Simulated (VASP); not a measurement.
Input of a VASP 6.6.1 run:

File INCAR:

```
PREC     = Accurate       # precision mode
ENCUT    = 500            # plane-wave cutoff, eV
EDIFF    = 1E-8           # SCF threshold, eV
ISMEAR   = 0              # smearing method
SIGMA    = 0.01           # smearing width, eV
LREAL    = F              # projectors in reciprocal space
LASPH    = T              # aspherical terms in the spheres
NELM     = 120            # most SCF steps
ALGO     = Normal         # electronic algorithm
ISIF     = 2              # what is computed and relaxed
LWAVE    = F              # write WAVECAR
LCHARG   = F              # write CHGCAR
GGA      = PE             # functional
IBRION   = 8              # ionic algorithm
NSW      = 1              # ionic steps
GGA_COMPAT= F
```

File KPOINTS:

```
Automatic mesh
0
Gamma
  10 10 10
```

Contents of POSCAR:

```
SnTe
1.0
    0.0000000000      3.1508500000      3.1508500000
    3.1508500000      0.0000000000      3.1508500000
    3.1508500000      3.1508500000      0.0000000000
Sn Te
1 1
Direct
    0.0000000000      0.0000000000      0.0000000000
    0.5000000000      0.5000000000      0.5000000000
```

Potentials or basis: VASP PAW PBE potentials, release 64 (Sn_d, Te).

The run is started by

```sh
$ cat potpaw_PBE.64/Sn_d/POTCAR potpaw_PBE.64/Te/POTCAR > POTCAR
$ mpirun -np 1 vasp_std > vasp.out
```

Task: Predict the highest phonon frequency at Γ, LO-TO splitting left out.

Result: 24 cm⁻¹.

Phonon frequencies in cm⁻¹ (negative: imaginary):
| q point | frequencies |
| --- | --- |
| (0.000, 0.000, 0.000) | -1 -1 -1 24 24 24 |

Caveat: the cell stands under pressure or tension, which shifts response properties.

The PBE phonon run behind this took 4.4 min (wall time) on one MPI rank of Intel Xeon 8481C. The host was shared with other jobs.
